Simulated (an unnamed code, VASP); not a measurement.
CdSe: VASP beside the unnamed code

The input INCAR:

```
SYSTEM = CdSe
PREC = Accurate ; ENCUT = 500
EDIFF = 1E-6 ; ISMEAR = 0
SIGMA = 0.1 ; LREAL = .False.
LASPH = .True. ; NELM = 120
ALGO = Normal ; ISIF = 2
LWAVE = .False. ; LCHARG = .False.
GGA = PS ; NBANDS = 46
GGA_COMPAT = .False.
```

File KPOINTS:

```
Automatic mesh
0
Gamma
  4 4 4
  0 0 0
```

File POSCAR:

```
CdSe
1.0
    4.1608655538      0.0000000000      0.0000000000
    0.0000000000      6.7867482235      0.0000000000
    0.0000000000      0.0000000000      7.6556575446
Cd Se
4 4
Direct
    0.5000000000      0.0000000000      0.0000000000
    1.0000000000      0.5000000000      0.1666680000
    1.0000000000      0.0000000000      0.5000041000
    0.5000000000      0.5000000000      0.6666587000
    0.5000000000      0.6230000000      0.0000000000
    1.0000000000      0.1230000000      0.1666680000
    1.0000000000      0.6230000000      0.5000041000
    0.5000000000      0.1230000000      0.6666587000
```

Input for the unnamed code:

```yaml
crystal:
  lattice:
    - [4.1608655538, 0.0, 0.0]
    - [0.0, 6.7867482235, 0.0]
    - [0.0, 0.0, 7.6556575446]
  atoms:
    - { symbol: Cd, position: [0.5, 0.0, 0.0] }
    - { symbol: Se, position: [0.5, 0.623, 0.0] }
    - { symbol: Cd, position: [1.0, 0.5, 0.166668] }
    - { symbol: Se, position: [1.0, 0.123, 0.166668] }
    - { symbol: Cd, position: [1.0, 0.0, 0.5000041] }
    - { symbol: Se, position: [1.0, 0.623, 0.5000041] }
    - { symbol: Cd, position: [0.5, 0.5, 0.6666587] }
    - { symbol: Se, position: [0.5, 0.123, 0.6666587] }
basis:
  ecutwfc: 420
kpoints:
  mp_grid: { grid: [4, 4, 4] }
hamiltonian:
  xc: pbesol
  pseudopotentials: { kind: paw, paw: { folder: soft_1 } }
scf:
  occupations: { method: gaussian, width: 0.1 }
output:
  forces: true
  stress: true
  eigenvalues: true
```

Alike in both runs: task single point; functional PBEsol; k mesh 4 × 4 × 4; occupations gaussian, width 0.1 eV; no spin polarisation.

```csv
,VASP,unnamed code
version,VASP 6.6.1,unnamed code
potentials or method,"VASP PAW PBE potentials, release 64 (Cd, Se)","scalar-relativistic, plane waves, PAW"
plane-wave cutoff (eV),500,420
valence electrons in the cell,72,144
```

The unnamed code gave:

| Item | Value |
| --- | --- |
| gap on the k mesh at the Fermi level (eV) | 0.53 |
| least direct gap on the mesh (eV) | 0.53 |
| pressure (GPa) | 2.6 |
| rms of the force components (eV/Å) | 0.245 |

Question: Which values does VASP return?

Answer: gap on the k mesh at the Fermi level (eV): 0.54; least direct gap on the mesh (eV): 0.54; pressure (GPa): 3.0; rms of the force components (eV/Å): 0.254.

VASP's potentials were made for PBE, not for PBEsol, and the unnamed code warns of the same on its side. The functional is the same, so the differences come from potentials, cutoffs and numerics. VASP's potentials hold 72 valence electrons a cell and the unnamed code's 144, so a difference there can come from the potentials and not from the codes. The unnamed code's warnings: structure snapped to symmetry.

Run times:

- unnamed code: 3.8 s of wall time on 4 threads of an AMD EPYC 9R45 (Zen 5), started by `dft run input.yaml --threads 4 --pin off --max-ram 11264MiB --backend cpu --events-out ev --progress --plain --runs-dir out`.

Each run was timed once on a host shared with other jobs, which can slow it. A run may also have computed things that aren't shown. The unnamed code was a development build. These times show the scale of the cost.
